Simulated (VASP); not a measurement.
# Si4O7 (a cell with a defect) in VASP: a series of runs, part 3 of 3

VASP 6.6.1.

## 5. Single point, PBEsol

INCAR reads:

```
SYSTEM = Si4O7
PREC     = Accurate       ! precision mode
ENCUT    = 520            ! plane-wave cutoff, eV
EDIFF    = 1E-6           ! SCF threshold, eV
ISMEAR   = 0              ! smearing method
SIGMA    = 0.05           ! smearing width, eV
LREAL    = .FALSE.        ! projectors in reciprocal space
LASPH    = .TRUE.         ! aspherical terms in the spheres
NELM     = 120            ! most SCF steps
ALGO     = Normal         ! electronic algorithm
ISIF     = 2              ! what is computed and relaxed
LWAVE    = .FALSE.        ! write WAVECAR
LCHARG   = .FALSE.        ! write CHGCAR
GGA      = PS             ! functional
NBANDS   = 40             ! bands
GGA_COMPAT= .FALSE.
```

KPOINTS reads:

```
Automatic mesh
0
G
  4 4 4
  0 0 0
```

POSCAR reads:

```
Si4O7
1.0
    5.0280710683      0.0000000000      0.0000000000
    0.0000000000      5.0280710683      0.0000000000
    0.0000000000      0.0000000000      7.0088699743
Si O
4 7
Direct
    0.2980688188      0.2980688188      0.0000000000
    0.2019311812      0.7980688188      0.2500000000
    0.7019311812      0.7019311812      0.5000000000
    0.7980688188      0.2019311812      0.7500000000
    0.3980464015      0.7395636083      0.4283767439
    0.7604363917      0.8980464015      0.6783767439
    0.6019535985      0.2604363917      0.9283767439
    0.7395636083      0.3980464015      0.5716232561
    0.8980464015      0.7604363917      0.3216232561
    0.2440471457      0.3648329434      0.1554457697
    0.1019535985      0.2395636083      0.8216232561
```

Potentials or basis: VASP PAW PBE potentials, release 64 (Si, O).

Command:

```sh
> cat potpaw_PBE.64/Si/POTCAR potpaw_PBE.64/O/POTCAR > POTCAR
> mpirun -np 1 vasp_std > vasp.out
```

OUTCAR:

```text
SYSTEM = Si4O7
   PREC = Accurate
   ENCUT = 520
   EDIFF = 1E-6
   ISMEAR = 0
   LREAL = .FALSE.
   LASPH = .TRUE.
   NELM = 120
   ISIF = 2
   GGA = PS

 ion  position               nearest neighbor table
   1  0.298  0.298  0.000-  10 1.17  11 1.62   7 1.62   4 3.10   2 3.10   2 3.10   4 3.10
   2  0.202  0.798  0.250-   5 1.62   9 1.62  10 2.29   3 3.10   1 3.10   1 3.10   3 3.10
   3  0.702  0.702  0.500-   6 1.62   9 1.62   8 1.62   5 1.62   2 3.10   4 3.10   4 3.10   2 3.10

   4  0.798  0.202  0.750-   7 1.62   8 1.62   6 1.62  11 1.62   1 3.10   3 3.10   3 3.10   1 3.10

   5  0.398  0.740  0.428-   2 1.62   3 1.62
   6  0.760  0.898  0.678-   3 1.62   4 1.62
   7  0.602  0.260  0.928-   4 1.62   1 1.62
   8  0.740  0.398  0.572-   4 1.62   3 1.62
   9  0.898  0.760  0.322-   3 1.62   2 1.62
  10  0.244  0.365  0.155-   1 1.17   2 2.29
  11  0.102  0.240  0.822-   1 1.62   4 1.62

 -----------------------------------------------------------------------------
|                                                                             |
|           W    W    AA    RRRRR   N    N  II  N    N   GGGG   !!!           |
|           W    W   A  A   R    R  NN   N  II  NN   N  G    G  !!!           |
|           W    W  A    A  R    R  N N  N  II  N N  N  G       !!!           |
|           W WW W  AAAAAA  RRRRR   N  N N  II  N  N N  G  GGG   !            |
|           WW  WW  A    A  R   R   N   NN  II  N   NN  G    G                |
|           W    W  A    A  R    R  N    N  II  N    N   GGGG   !!!           |
|                                                                             |
|     The distance between some ions is very small. Please check the          |
|     nearest-neighbor list in the OUTCAR file.                               |
|     I HOPE YOU KNOW WHAT YOU ARE DOING!                                     |
|                                                                             |
 -----------------------------------------------------------------------------

  LATTYP: Found a simple tetragonal cell.
 ALAT       =     5.0280710683
 C/A-ratio  =     1.3939480725

  Lattice vectors:

 A1 = (   5.0280710683,   0.0000000000,   0.0000000000)
 A2 = (   0.0000000000,   5.0280710683,   0.0000000000)
 A3 = (   0.0000000000,   0.0000000000,   7.0088699743)

Analysis of symmetry for initial positions (statically):
=====================================================================
 Subroutine PRICEL returns:
 Original cell was already a primitive cell.

 Routine SETGRP: Setting up the symmetry group for a
 simple tetragonal supercell.

 Subroutine GETGRP returns: Found  1 space group operations
 (whereof  1 operations were pure point group operations)
 out of a pool of 16 trial point group operations.

The static configuration has the point symmetry C_1 .

Analysis of symmetry for dynamics (positions and initial velocities):
=====================================================================
 Subroutine PRICEL returns:
 Original cell was already a primitive cell.

 Routine SETGRP: Setting up the symmetry group for a
 simple tetragonal supercell.

 Subroutine GETGRP returns: Found  1 space group operations
 (whereof  1 operations were pure point group operations)
 out of a pool of 16 trial point group operations.

The dynamic configuration has the point symmetry C_1 .

 Subroutine INISYM returns: Found  1 space group operations
 (whereof  1 operations are pure point group operations),
 and found     1 'primitive' translations

----------------------------------------------------------------------------------------

                                     Primitive cell
[... 97 lines left out ...]
   NGX,Y,Z   is equivalent  to a cutoff of  13.23, 13.23, 12.81 a.u.
   NGXF,Y,Z  is equivalent  to a cutoff of  26.45, 26.45, 25.62 a.u.
 SYSTEM =  Si4O7
   PREC   = accura    normal or accurate (medium, high low for compatibility)
   ISTART =      0    job   : 0-new  1-cont  2-samecut
   ICHARG =      2    charge: 1-file 2-atom 10-const
   ISPIN  =      1    spin polarized calculation?
   LNONCOLLINEAR =      F non collinear calculations
   LSORBIT =      F    spin-orbit coupling
   LASPH  =      T    aspherical Exc in radial PAW
   ENCUT  =  520.0 eV  38.22 Ry    6.18 a.u.   9.35  9.35 13.03*2*pi/ulx,y,z
   NELM   =    120;   NELMIN=  2; NELMDL= -5     # of ELM steps
   EDIFF  = 0.1E-05   stopping-criterion for ELM
   LREAL  =      F    real-space projection
   EDIFFG = 0.1E-04   stopping-criterion for IOM
   NSW    =      0    number of steps for IOM
   IBRION =     -1    ionic relax: 0-MD 1-quasi-New 2-CG
   NFREE  =      0    steps in history (QN), initial steepest desc. (CG)
   ISIF   =      2    stress and relaxation
   ISYM   =      2    0-nonsym 1-usesym 2-fastsym
   POTIM  = 0.5000    time-step for ionic-motion
   TEBEG  =    0.0;   TEEND  =   0.0 temperature during run
   PSTRESS=    0.0 pullay stress
   NELECT =      58.0000    total number of electrons
   NUPDOWN=      -1.0000    fix difference up-down
   EMIN   =  10.00;   EMAX   =-10.00  energy-range for DOS
   EFERMI =   0.00;   METHOD = LEGACY
   ISMEAR =     0;   SIGMA  =   0.05  broadening in eV -4-tet -1-fermi 0-gaus
   EFERMI_NEDOS =   21; number of points for ismear=-14 and -15
   IALGO  =     38    algorithm
   IMIX   =      4    mixing-type and parameters
     AMIX     =   0.40;   BMIX     =  1.00
     AMIX_MAG =   1.60;   BMIX_MAG =  1.00
  volume/ion in A,a.u.               =      16.11       108.71
  Fermi-wavevector in a.u.,A,eV,Ry     =   1.128238  2.132060 17.319128  1.272920
  Thomas-Fermi vector in A             =   2.264927
   LORBIT       =      0    0 simple, 1 ext, 2 COOP (PROOUT), +10 PAW based schemes
   GGA     = PS    functional components
   LHFCALC =     F    Hartree Fock is set to
   AEXX    =    0.0000 exact exchange contribution
   IVDW    =     0    specifies the selected vdW correction
   LEPSILON=     F    determine dielectric tensor
   LRPA    =     F    only Hartree local field effects (RPA)
 non-spin polarized calculation
 Gauss-broadening in eV      SIGMA  =   0.05
  energy-cutoff  :      520.00
  volume of cell :      177.19
 maximum number of plane-waves:      4815
 NGX is ok and might be reduce to    40

 number of electron      58.0000003 magnetization

 Free energy of the ion-electron system (eV)
  ---------------------------------------------------
  ext. energy  EPLUGINS =         0.00000000
  ---------------------------------------------------
  free energy    TOTEN  =       -78.34203223 eV

  energy without entropy =      -78.34203223  energy(sigma->0) =      -78.34203223

 E-fermi :   2.2381     XC(G=0):  -8.1786

 val. band max:        1.9536650905   @ k =   0.5000   0.5000   0.5000
 cond. band min:       4.6966529950   @ k =   0.0000   0.5000   0.5000
 fundamental gap:      2.7429879046
 Fermi energy:         2.2381142431

 k-point     1 :       0.0000    0.0000    0.0000
  band No.  band energies     occupation
      1     -19.8422      2.00000
      2     -19.1324      2.00000
      3     -18.6312      2.00000
      4     -18.0202      2.00000
      5     -17.9557      2.00000
      6     -17.8102      2.00000
[... 1021 lines left out ...]
     39       9.9325      0.00000
     40      10.2135      0.00000

 [... further k-points ...]
[... 5 lines left out ...]
  --------------------------------------------------------------------------------------
  -------------------------------------------------------------------------------------
  Total        5.3683719      4.1287153     52.7685877     -4.1373398     16.7604906    -13.0906009
  in kB       48.5402890     37.3314367    477.1283639    -37.4094186    151.5467027   -118.3639223
  external PRESSURE =     187.6666965 kB  Pullay stress =       0.0000000 kB

 VOLUME and BASIS-vectors are now :
 -----------------------------------------------------------------------------
  energy-cutoff  :      520.00
  volume of cell :      177.19
      direct lattice vectors                 reciprocal lattice vectors
     5.028071068  0.000000000  0.000000000     0.198883426  0.000000000  0.000000000
     0.000000000  5.028071068  0.000000000     0.000000000  0.198883426  0.000000000
     0.000000000  0.000000000  7.008869974     0.000000000  0.000000000  0.142676352

 POSITION                                       TOTAL-FORCE (eV/Angst)
 -----------------------------------------------------------------------------------
      1.49871      1.49871      0.00000        11.721940    -16.484571    -46.102527
      1.01532      4.01275      1.75222         0.590738     -0.338322     -1.992436
      3.52936      3.52936      3.50443        -0.233636     -0.080237     -0.148456
      4.01275      1.01532      5.25665        -0.147479     -0.109286     -0.442951
      2.00141      3.71858      3.00244         0.280204      0.045689      0.994524
      3.82353      4.51544      4.75465         0.075245      0.110027      0.221302
      3.02667      1.30949      6.50687        -0.188872      0.257763     -0.086671
      3.71858      2.00141      4.00643         0.053913     -0.146424      0.203243
      4.51544      3.82353      2.25422        -0.507530      0.056799      0.406262
      1.22709      1.83441      1.08950       -12.029780     16.378928     46.948417
      0.51263      1.20454      5.75865         0.385258      0.309634     -0.000707
 -----------------------------------------------------------------------------------
    total drift:                                0.000428      0.000408      0.000221

  FREE ENERGIE OF THE ION-ELECTRON SYSTEM (eV)
  ---------------------------------------------------
  free  energy   TOTEN  =       -78.3420322265 eV

  energy  without entropy=      -78.3420322265  energy(sigma->0) =      -78.34203223
```

Wall time 7.8 min (1 thread of Oxide Virtual Turin-like, shared host); peak memory 0.34 GiB.

What came out:

```
Free energy            : -78.3420 eV
Pressure               : 18.8 GPa
Largest force          : 51.158 eV/Å
Band gap on the k mesh : 2.74 eV
```

Forces in eV/Å, atoms in the order of the input:
```
Si   11.722 -16.485 -46.103
Si    0.591  -0.338  -1.992
Si   -0.234  -0.080  -0.148
Si   -0.147  -0.109  -0.443
O     0.280   0.046   0.995
O     0.075   0.110   0.221
O    -0.189   0.258  -0.087
O     0.054  -0.146   0.203
O    -0.508   0.057   0.406
O   -12.030  16.379  46.948
O     0.385   0.310  -0.001
```

Caveat: the cell differs from its parent crystal (atoms taken out, atom 10 moved 0.500 of the way to it and +0.225 Å across, host rigid); atoms lie so close that the PAW spheres overlap strongly, which falsifies energies and pressures; the PAW data sets were made with another functional, which shifts forces and pressure a little.

## 6. Single point, PBEsol

INCAR reads:

```
PREC = Accurate ; ENCUT = 520
EDIFF = 1E-6 ; ISMEAR = 0
SIGMA = 0.05 ; LREAL = F
LASPH = T ; NELM = 120
ALGO = Normal ; ISIF = 2
LWAVE = F ; LCHARG = F
GGA = PS ; NBANDS = 40
GGA_COMPAT = F
```

KPOINTS reads:

```
regular mesh
0
Gamma
  4 4 4
```

POSCAR, as its differences from that of step 5:

```diff
@@ -17,3 +17,3 @@
     0.8980464015      0.7604363917      0.3216232561
-    0.2440471457      0.3648329434      0.1554457697
+    0.2269232413      0.2655916330      0.2430256812
     0.1019535985      0.2395636083      0.8216232561
```

Potentials or basis: VASP PAW PBE potentials, release 64 (Si, O).

Command:

```sh
> cat potpaw_PBE.64/Si/POTCAR potpaw_PBE.64/O/POTCAR > POTCAR
> mpirun -np 1 vasp_std > vasp.out
```

Wall time 8.9 min (1 thread of Oxide Virtual Turin-like, shared host); peak memory 0.34 GiB.

It converged, with:

```yaml
Free_energy: -84.7967 eV
Pressure: -3.9 GPa
Largest_force: 4.509 eV/Å
Band_gap_on_the_k_mesh: 1.39 eV
```

Forces in eV/Å, atoms in the order of the input:
```
Si  -0.701  0.533  4.422
Si   0.522  0.191 -1.701
Si  -0.195 -0.102 -0.397
Si  -0.374 -0.159 -1.057
O    0.236  0.316  0.676
O    0.113  0.255  0.404
O   -0.564  0.184  0.482
O    0.085 -0.141  0.461
O   -0.314  0.262  0.202
O    0.623 -1.535 -4.087
O    0.570  0.194  0.595
```

Stress tensor (GPa, compression positive):
```
 1.10  0.22  1.43
 0.22 -6.02 -0.79
 1.43 -0.79 -6.83
```

Levels at points of the mesh, in eV from the valence-band top:
| k point | band 25 | band 26 | band 27 | band 28 | band 29 | band 30 | band 31 | band 32 | band 33 | band 34 |
| --- | --- | --- | --- | --- | --- | --- | --- | --- | --- | --- |
| (0.00, 0.00, 0.00) | -3.16 | -3.10 | -2.91 | -2.08 | -1.50 | 2.22 | 3.55 | 4.85 | 5.37 | 5.61 |
| (0.50, 0.00, 0.00) | -3.62 | -3.17 | -2.60 | -2.14 | -1.29 | 2.30 | 3.94 | 4.11 | 5.77 | 6.10 |
| (0.00, 0.50, 0.00) | -3.46 | -3.23 | -3.02 | -1.97 | -0.02 | 1.42 | 3.79 | 4.36 | 5.27 | 5.79 |
| (0.50, 0.50, 0.00) | -3.65 | -3.44 | -3.32 | -1.95 | -0.06 | 1.54 | 4.25 | 4.59 | 5.07 | 5.85 |
| (0.00, 0.00, 0.50) | -3.20 | -3.07 | -2.77 | -2.13 | -1.26 | 1.99 | 3.45 | 4.89 | 5.30 | 5.59 |
| (0.50, 0.00, 0.50) | -3.48 | -3.20 | -2.75 | -2.08 | -1.36 | 2.35 | 4.15 | 4.41 | 5.25 | 5.64 |
| (0.00, 0.50, 0.50) | -3.65 | -3.31 | -3.01 | -1.91 | -0.03 | 1.39 | 3.87 | 4.75 | 5.20 | 5.96 |
| (0.50, 0.50, 0.50) | -3.60 | -3.55 | -3.13 | -1.95 | 0.00 | 1.56 | 4.12 | 4.71 | 4.99 | 5.88 |

Caveat: the cell differs from its parent crystal (atoms taken out, atom 10 moved 0.750 of the way to it and +0.675 Å across, host rigid); the PAW data sets were made with another functional, which shifts forces and pressure a little.

## 7. Summary

| cell | gap on the mesh (eV) | pressure (GPa) | largest force (eV/Å) |
| --- | --- | --- | --- |
| as given, atomic positions A | 1.66 | -5.4 | 5.93 |
| as given, atomic positions B | 2.00 | 4.8 | 18.52 |
| as given, atomic positions C | 2.82 | 4.9 | 17.41 |
| as given, atomic positions D | 2.74 | 18.8 | 51.16 |
| as given, atomic positions E | 1.39 | -3.9 | 4.51 |

Alike in all rows: task single point; level PBEsol; potentials or basis VASP PAW PBE potentials, release 64 (Si, O); no spin polarisation; k mesh 4 × 4 × 4; cutoff (eV) 520; smearing gaussian 0.05 eV.

Caveats: the PAW data sets were made with another functional, which shifts forces and pressure a little; atoms lie so close that the PAW spheres overlap strongly, which falsifies energies and pressures (at least some runs).

Total energies depend on the potentials used, so only differences within one code and one set of settings carry meaning.
